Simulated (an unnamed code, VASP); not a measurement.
One calculation of Co, two programs

The input INCAR:

```
SYSTEM = Co
PREC = Accurate ; ENCUT = 520
EDIFF = 1E-6 ; ISMEAR = -1
SIGMA = 0.05 ; LREAL = .FALSE.
LASPH = .TRUE. ; NELM = 150
ALGO = Normal ; ISIF = 2
LWAVE = .FALSE. ; LCHARG = .TRUE.
ISPIN = 2 ; MAGMOM = 2 2 2 2
LORBIT = 11 ; LMAXMIX = 4
GGA = CA ; LELF = .TRUE.
LVHAR = .TRUE. ; NBANDS = 30
```

KPOINTS

```
regular mesh
0
G
  12 12 4
  0 0 0
```

File POSCAR:

```
Co
1.0
    2.5190164704      0.0000000000      0.0000000000
   -1.2595082352      2.1815322559      0.0000000000
    0.0000000000      0.0000000000      8.2468668932
Co
4
Direct
    0.6666666667      0.3333333333      0.7500000000
    0.0000000000      0.0000000000      0.5000000000
    0.3333333333      0.6666666667      0.2500000000
    0.0000000000      0.0000000000      0.0000000000
```

The input input.yaml:

```yaml
crystal:
  lattice:
    - [2.5190164704, 0.0, 0.0]
    - [-1.2595082352, 2.1815322559, 0.0]
    - [0.0, 0.0, 8.2468668932]
  atoms:
    - { symbol: Co, position: [0.6666666667, 0.3333333333, 0.75], spin: 2.0 }
    - { symbol: Co, position: [0.0, 0.0, 0.5], spin: 2.0 }
    - { symbol: Co, position: [0.3333333333, 0.6666666667, 0.25], spin: 2.0 }
    - { symbol: Co, position: [0.0, 0.0, 0.0], spin: 2.0 }
kpoints:
  mp_grid: { grid: [12, 12, 4] }
scf:
  occupations: { method: fermi_dirac, width: 0.05 }
hamiltonian:
  xc: lda
  pseudopotentials: { kind: all_electron, lapw: { basis_error: 0.002 } }
magnetization:
  spin_polarized: true
output:
  forces: true
  stress: true
  eigenvalues: true
```

Change from the starting cell: volume scaled by 1.06.

Alike in both runs: task single point; functional LDA; k mesh 12 × 12 × 4; occupations fermi-dirac, width 0.05 eV; collinear spin.

|  | VASP | unnamed code |
| --- | --- | --- |
| version | VASP 6.6.1 | unnamed code |
| potentials or method | VASP PAW LDA potentials, release 64 (Co), cutoff 520 eV | all-electron LAPW, scalar-relativistic |

The unnamed code gave:

* gap on the k mesh at the Fermi level (eV): none
* pressure (GPa): -24.2
* traceless stress, the component that is largest in VASP (GPa): -2.27
* net moment per atom (μB): 1.66
* size of the moment on the site where the two differ most (μB): 1.69

**Question.** What did VASP give for the same quantities?

**Answer.** gap on the k mesh at the Fermi level (eV): none; pressure (GPa): -24.9; traceless stress, the component that is largest in VASP (GPa): -2.16; net moment per atom (μB): 1.62; size of the moment on the site where the two differ most (μB): 1.62.

LDA's correlation is that of Perdew and Zunger in VASP and of Perdew and Wang (1992) in the unnamed code. Site moments also hang on the region over which each program counts them. A gap of «none» marks a metal or a gap that the smearing closes. The unnamed code ran all-electron here, and VASP with PAW potentials.

Time and hardware:

|  | VASP | unnamed code |
| --- | --- | --- |
| wall time | not given | 30 s |
| run on | 1 core | 4 threads |
| processor | Intel Xeon 6975P-C (Granite Rapids) | Arm Neoverse V1 |
| launch command | `mpirun -np 1 vasp_std > vasp.out` | `dft run input.yaml --threads 4 --pin off --max-ram 12288MiB --backend cpu --events-out ev --progress --plain --runs-dir out` |

Each run was timed once on a shared host, so it is rough. A run may also have computed things that aren't shown. The unnamed code was a development build.
